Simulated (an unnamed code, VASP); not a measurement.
Al4VN2 in VASP and in the unnamed code

```
CELL_PARAMETERS angstrom
2.49042 -1.43786 0.00774
2.49042 1.43786 0.00774
-1.70193 0.00000 11.66509
ATOMIC_POSITIONS crystal
Al 0.90243 0.90243 0.70663
Al 0.09757 0.09757 0.29337
Al 0.63423 0.63423 0.90240
Al 0.36577 0.36577 0.09760
V 0.50000 0.50000 0.50000
N 0.79493 0.79493 0.38516
N 0.20507 0.20507 0.61484
```

Change from the starting cell: the structure that the rattled cell fell into.

Alike in both runs: functional PBE; k mesh 12 × 12 × 4; occupations gaussian, width 0.1 eV; no spin polarisation.

The unnamed code relaxed the structure, and its values are those at the end. VASP's run is a single point on that final structure, the one shown.

```csv
,VASP,unnamed code
version,VASP 6.6.1,unnamed code
potentials or method,"VASP PAW PBE potentials, release 64 (Al, V_sv, N)","scalar-relativistic, plane waves, PAW"
plane-wave cutoff (eV),520,420
valence electrons in the cell,35,35
```

VASP gave:

```
gap on the k mesh at the Fermi level (eV) : none
pressure (GPa)                            : 0.0
rms of the force components (eV/Å)        : 0.013
```

Which values does the unnamed code return?

gap on the k mesh at the Fermi level (eV): none; pressure (GPa): 0.0; rms of the force components (eV/Å): 0.000.

A gap of «none» marks a metal or a gap that the smearing closes. The functional is the same, so the differences come from potentials, cutoffs and numerics.

Run times:

- unnamed code: 151 s of wall time on 1 thread of an Intel Xeon Platinum 8259CL (Skylake/Cascade Lake), started by `dft run input.yaml --threads 1 --pin off --max-ram 2560MiB --backend cpu --events-out ev --progress --plain --runs-dir out`.

Each time is that of a single run on a host shared with other jobs, which can slow it. The unnamed code's time covers its whole relaxation, of 6 steps. The unnamed code was a development build.
